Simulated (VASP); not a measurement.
# SnO2 in VASP: notebook, part 2 of 2

VASP 6.6.1.

## (3) Relaxation of cell and atoms, PBE

This run uses another cell than the first one, of 12.25 Å³/atom.

File INCAR:

```
SYSTEM = SnO2
PREC     = Accurate       ! precision mode
ENCUT    = 600            ! plane-wave cutoff, eV
EDIFF    = 1E-7           ! SCF threshold, eV
ISMEAR   = 0              ! smearing method
SIGMA    = 0.05           ! smearing width, eV
LREAL    = .False.        ! projectors in reciprocal space
LASPH    = .True.         ! aspherical terms in the spheres
NELM     = 100            ! most SCF steps
ALGO     = Normal         ! electronic algorithm
ISIF     = 3              ! what is computed and relaxed
LWAVE    = .False.        ! write WAVECAR
LCHARG   = .False.        ! write CHGCAR
GGA      = PE             ! functional
IBRION   = 2              ! ionic algorithm
NSW      = 80             ! ionic steps
EDIFFG   = -0.01          ! ionic threshold
```

File KPOINTS:

```
Automatic mesh
0
Gamma
  6 6 8
  0 0 0
```

File POSCAR:

```
SnO2
1.0
    4.8507620270      0.0000000000      0.0000000000
    0.0000000000      4.8507620270      0.0000000000
    0.0000000000      0.0000000000      3.1239152516
Sn O
2 4
Direct
    0.0000000000      0.0000000000      0.0000000000
    0.5000000000      0.5000000000      0.5000000000
    0.3049600000      0.3049600000      0.0000000000
    0.8049600000      0.1950400000      0.5000000000
    0.1950400000      0.8049600000      0.5000000000
    0.6950400000      0.6950400000      0.0000000000
```

Potentials or basis: VASP PAW PBE potentials, release 64 (Sn_d, O).

Command:

```console
> cat potpaw_PBE.64/Sn_d/POTCAR potpaw_PBE.64/O/POTCAR > POTCAR
> mpirun -np 1 vasp_std > vasp.out
```

OUTCAR:

```text
SYSTEM = SnO2
   PREC = Accurate
   ENCUT = 600
   EDIFF = 1E-7
   ISMEAR = 0
   LREAL = .False.
   LASPH = .True.
   NELM = 100
   ISIF = 3
   GGA = PE
   IBRION = 2
   NSW = 80
   EDIFFG = -0.01

 ion  position               nearest neighbor table
   1  0.000  0.000  0.000-   4 2.06   5 2.06   4 2.06   5 2.06   3 2.09   6 2.09
   2  0.500  0.500  0.500-   3 2.06   6 2.06   3 2.06   6 2.06   5 2.09   4 2.09
   3  0.305  0.305  0.000-   2 2.06   2 2.06   1 2.09
   4  0.805  0.195  0.500-   1 2.06   1 2.06   2 2.09
   5  0.195  0.805  0.500-   1 2.06   1 2.06   2 2.09
   6  0.695  0.695  0.000-   2 2.06   2 2.06   1 2.09

  LATTYP: Found a simple tetragonal cell.
 ALAT       =     4.8507620270
 C/A-ratio  =     0.6440050520

  Lattice vectors:

 A1 = (   4.8507620270,   0.0000000000,   0.0000000000)
 A2 = (   0.0000000000,   4.8507620270,   0.0000000000)
 A3 = (   0.0000000000,   0.0000000000,   3.1239152516)

Analysis of symmetry for initial positions (statically):
=====================================================================
 Subroutine PRICEL returns:
 Original cell was already a primitive cell.

 Routine SETGRP: Setting up the symmetry group for a
[... 186 lines left out ...]
  --------------------------------------------------------------------------------------
  -------------------------------------------------------------------------------------
  Total        1.5531801      1.5531801      6.4663940      0.0000000      0.0000000      0.0000000
  in kB       33.8542525     33.8542525    140.9462629      0.0000000      0.0000000      0.0000000
  external PRESSURE =      69.5515893 kB  Pullay stress =       0.0000000 kB
[... 227 lines left out ...]
--------------------------------------- Ionic step        7  -------------------------------------------

 number of electron      52.0000001 magnetization

 Free energy of the ion-electron system (eV)
  ---------------------------------------------------
  ext. energy  EPLUGINS =         0.00000000
  ---------------------------------------------------
  free energy    TOTEN  =       -37.31619040 eV

  energy without entropy =      -37.31619040  energy(sigma->0) =      -37.31619040

 E-fermi :   5.7421     XC(G=0): -10.9650

 val. band max:        5.5059215370   @ k =   0.0000   0.0000   0.0000
 cond. band min:       6.1478534657   @ k =   0.0000   0.0000   0.0000
 fundamental gap:      0.6419319287
 Fermi energy:         5.7421156299

 k-point     1 :       0.0000    0.0000    0.0000
  band No.  band energies     occupation
      1     -15.5258      2.00000
      2     -14.8648      2.00000
      3     -14.6768      2.00000
      4     -14.6493      2.00000
      5     -14.6493      2.00000
      6     -14.5854      2.00000
[... 805 lines left out ...]
     30      13.8822      0.00000
     31      14.5291      0.00000

 [... further k-points ...]

------------------------ aborting loop because EDIFF is reached ----------------------------------------

  FORCE on cell =-STRESS in cart. coord.  units (eV):
  Direction    XX          YY          ZZ          XY          YZ          ZX
  --------------------------------------------------------------------------------------
  -------------------------------------------------------------------------------------
  Total        0.0163481      0.0163481      0.0009466      0.0000000      0.0000000      0.0000000
  in kB        0.3463452      0.3463452      0.0200552      0.0000000      0.0000000      0.0000000
  external PRESSURE =       0.2375819 kB  Pullay stress =       0.0000000 kB
[... 21 lines left out ...]
  FREE ENERGIE OF THE ION-ELECTRON SYSTEM (eV)
  ---------------------------------------------------
  free  energy   TOTEN  =       -37.3161904028 eV

  energy  without entropy=      -37.3161904028  energy(sigma->0) =      -37.31619040

 reached required accuracy - stopping structural energy minimisation
```

OSZICAR:

```text
N       E                     dE             d eps       ncg     rms          rms(c)
DAV:   1     0.690426200861E+03    0.69043E+03   -0.28802E+04  3370   0.284E+03
DAV:   2     0.622805638883E+02   -0.62815E+03   -0.60618E+03  3490   0.729E+02
[... 72 lines left out ...]
DAV:   1    -0.373163955893E+02   -0.28893E-03   -0.37102E-02  3114   0.171E+00    0.111E-01
DAV:   2    -0.373162612146E+02    0.13437E-03   -0.15359E-03  3893   0.353E-01    0.480E-02
DAV:   3    -0.373161928027E+02    0.68412E-04   -0.16716E-04  4167   0.208E-01    0.144E-02
DAV:   4    -0.373161890908E+02    0.37119E-05   -0.31985E-05  4841   0.732E-02    0.496E-03
DAV:   5    -0.373161897353E+02   -0.64453E-06   -0.49558E-06  4267   0.178E-02    0.198E-03
DAV:   6    -0.373161903454E+02   -0.61005E-06   -0.30274E-07  2961   0.576E-03    0.792E-04
DAV:   7    -0.373161904028E+02   -0.57448E-07   -0.64635E-08  1886   0.272E-03
   7 F= -.37316190E+02 E0= -.37316190E+02  d E =-.837264E-04
```

It took 8 min on 1 thread of AMD EPYC 9R45 (Zen 5), shared host; peak memory 0.25 GiB.

What came out:

- Free energy: -37.3162 eV
- Relaxed volume: 12.60 Å³/atom
- Relaxed cell: a = 4.829 Å, b = 4.829 Å, c = 3.243 Å, α = 90.00°, β = 90.00°, γ = 90.00°
- Space group after relaxing (to 0.1 Å): P4_2/mnm (No. 136)
- Energy gained by relaxing: 18.5 meV/atom
- Ionic steps: 7
- Pressure after relaxing: 0.0 GPa
- Largest force after relaxing: 0.007 eV/Å
- Band gap on the k mesh: 0.64 eV

Forces in eV/Å, atoms in the order of the input:
```
Sn   0.000  0.000  0.000
Sn   0.000  0.000  0.000
O   -0.005 -0.005  0.000
O   -0.005  0.005  0.000
O    0.005 -0.005  0.000
O    0.005  0.005  0.000
```

Step by step:
| step | energy change (eV) | largest force (eV/Å) | pressure (GPa) | volume (Å³) |
| --- | --- | --- | --- | --- |
| 1 | 0.0000 | 0.0105 | 6.96 | 73.51 |
| 2 | -0.0122 | 0.3423 | -7.68 | 79.27 |
| 3 | -0.0907 | 0.2115 | -1.27 | 76.39 |
| 4 | -0.1094 | 0.0379 | -0.40 | 75.88 |
| 5 | -0.1107 | 0.0226 | -0.08 | 75.70 |
| 6 | -0.1107 | 0.0272 | -0.06 | 75.68 |
| 7 | -0.1108 | 0.0068 | 0.02 | 75.63 |

Final structure:
```
CELL_PARAMETERS angstrom
4.82921 0.00000 0.00000
0.00000 4.82921 0.00000
0.00000 0.00000 3.24279
ATOMIC_POSITIONS crystal
Sn 0.00000 0.00000 0.00000
Sn 0.50000 0.50000 0.50000
O 0.30658 0.30658 0.00000
O 0.80658 0.19342 0.50000
O 0.19342 0.80658 0.50000
O 0.69342 0.69342 0.00000
```

Levels at points of the mesh, in eV from the valence-band top:
```tsv
k point	band 24	band 25	band 26	band 27	band 28	band 29
(0.00, 0.00, 0.00)	-0.74	-0.74	0.00	0.64	5.66	6.04
(0.50, 0.00, 0.00)	-1.21	-0.60	-0.60	3.86	3.86	6.79
(0.50, 0.50, 0.00)	-1.33	-0.85	-0.85	4.24	4.24	7.13
(0.00, 0.00, 0.50)	-1.52	-1.18	-1.18	5.56	5.56	9.35
(0.50, 0.00, 0.50)	-1.01	-0.75	-0.75	5.82	5.82	7.59
(0.50, 0.50, 0.50)	-0.91	-0.78	-0.78	4.33	4.33	8.60
```

Caveat: semilocal functionals underestimate gaps, and a narrow one can read as zero; spin-orbit coupling is left out, which moves the levels of the heavy elements.

## (4) Single point, PBE

File INCAR:

```
SYSTEM = SnO2
PREC     = Accurate       ! precision mode
ENCUT    = 520            ! plane-wave cutoff, eV
EDIFF    = 1E-7           ! SCF threshold, eV
ISMEAR   = 0              ! smearing method
SIGMA    = 0.05           ! smearing width, eV
LREAL    = Auto         
LASPH    = .TRUE.         ! aspherical terms in the spheres
NELM     = 60             ! most SCF steps
ALGO     = Normal         ! electronic algorithm
ISIF     = 2              ! what is computed and relaxed
LWAVE    = .FALSE.        ! write WAVECAR
LCHARG   = .FALSE.        ! write CHGCAR
GGA      = PE             ! functional
NBANDS   = 122            ! bands
```

File KPOINTS:

```
regular mesh
0
G
  2 3 2
  0 0 0
```

File POSCAR:

```
SnO2
1.0
    9.6554546461      0.0000000000      0.0000000000
    0.0000000000      4.8277273231      0.0000000000
    0.0000000000      0.0000000000      6.4754890203
Sn O
8 16
Direct
   -0.0061377742      1.0020004603      0.0005713854
    0.2546657915      0.4962892143      0.2543780083
    0.0037336409      0.9979979559      0.5069808612
    0.2453439104      0.4985629550      0.7501594065
    0.5002508092      1.0074208162      0.0016548557
    0.7500001052      0.5036752984      0.2511061319
    0.4984706755      0.9911779767      0.4956709817
    0.7496184556      0.4974765224      0.7482074303
    0.1564761117      0.3092332893     -0.0157757970
    0.4057822385      0.1810843781      0.2621134859
    0.0852129734      0.8130365982      0.2417948660
    0.3397151269      0.7061761719     -0.0062775182
    0.1609986331      0.2938877664      0.5088696760
    0.4021453305      0.2141483830      0.7493372292
    0.1021256933      0.8221425392      0.7504909644
    0.3526211996      0.6920138145      0.4806979041
    0.6669732536      0.3140585411      0.0016542380
    0.9057794087      0.2145531284      0.2539051483
    0.5949031103      0.8115721410      0.2328810991
    0.8516745510      0.6948592527     -0.0042856995
    0.6574875273      0.3102998367      0.4914468992
    0.8897896904      0.1856679013      0.7529313979
    0.5952589713      0.8222939562      0.7467612075
    0.8532456836      0.6869151421      0.5068761587
```

Command:

```console
> cat potpaw_PBE.64/Sn_d/POTCAR potpaw_PBE.64/O/POTCAR > POTCAR
> mpirun -np 1 vasp_std > vasp.out
```

It took 6.6 min on 1 thread of AMD EPYC 9R45 (Zen 5), shared host; peak memory 0.42 GiB.

Results (log left out):

* Free energy: -148.0256 eV
* Pressure: 2.5 GPa
* Largest force: 2.356 eV/Å
* Band gap on the k mesh: 0.66 eV

Forces on the atoms (eV/Å):
```
Sn   0.170  1.059 -0.064
Sn  -1.224  0.003 -1.899
Sn  -1.125  0.497 -1.036
Sn   0.974  1.163 -0.333
Sn  -0.480  0.609 -1.397
Sn   0.953  0.828 -0.192
Sn   1.017  0.795  1.111
Sn  -0.125  0.930 -0.122
O   -0.834 -0.722  2.082
O   -0.861  1.209 -1.451
O    1.413 -1.005  1.083
O    0.478  0.034  0.547
O   -0.306  0.315 -1.101
O    1.090 -0.918  0.005
O    0.012 -0.337  0.017
O   -0.591 -0.261  1.494
O   -1.760 -1.097 -0.162
O    0.583 -0.722  0.147
O    0.767 -0.632  1.245
O   -0.610 -0.315  0.110
O   -0.909 -0.457  0.598
O    1.295 -0.650 -0.381
O    0.345 -0.567  0.078
O   -0.273  0.241 -0.379
```

Stress tensor (GPa, compression positive):
```
 1.88  0.20  0.90
 0.20  2.36 -0.93
 0.90 -0.93  3.28
```

Levels at points of the mesh, in eV from the valence-band top:
```tsv
k point	band 102	band 103	band 104	band 105	band 106	band 107
(0.00, 0.00, 0.00)	-0.65	-0.50	0.00	0.66	3.73	3.84
(0.50, 0.00, 0.00)	-0.66	-0.38	-0.17	1.89	2.08	4.77
(0.00, 0.00, 0.50)	-0.66	-0.45	-0.37	3.13	3.28	4.63
(0.50, 0.00, 0.50)	-0.47	-0.45	-0.36	3.40	3.65	3.77
```

Caveat: the k points lie up to 0.49 Å⁻¹ apart; the atoms stand as in a frame of molecular dynamics; semilocal functionals underestimate gaps, and a narrow one can read as zero; spin-orbit coupling is left out, which moves the levels of the heavy elements; forces of over 1 eV/Å act on the atoms, so gaps and moduli don't describe the material at rest.

## (5) Overview

| task | cell | k mesh | cutoff (eV) | gap on the mesh (eV) | pressure (GPa) | largest force (eV/Å) |
| --- | --- | --- | --- | --- | --- | --- |
| single point | a = 4.828, b = 4.828, c = 3.238 Å, 6 atoms, atomic positions A | 6 × 6 × 8 | 520 | 0.67 | 0.6 | 0.02 |
| relaxation of cell and atoms | relaxed from a = 4.851, b = 4.851, c = 3.124 Å, 6 atoms, atomic positions B | 6 × 6 × 8 | 600 | 0.64 | 0.0 | 0.01 |
| single point | a = 9.655, b = 4.828, c = 6.475 Å, 24 atoms, atomic positions C | 2 × 3 × 2 | 520 | 0.66 | 2.5 | 2.36 |

Alike in all rows: level PBE; potentials or basis VASP PAW PBE potentials, release 64 (Sn_d, O); no spin polarisation; smearing gaussian 0.05 eV.

Caveats: some runs use coarse meshes; semilocal functionals underestimate gaps, and a narrow one can read as zero; spin-orbit coupling is left out, which moves the levels of the heavy elements; the atoms stand as in a frame of molecular dynamics (at least some runs); forces of over 1 eV/Å act on the atoms, so gaps and moduli don't describe the material at rest (at least some runs).

Absolute energies hang on the potentials; compare differences alone.
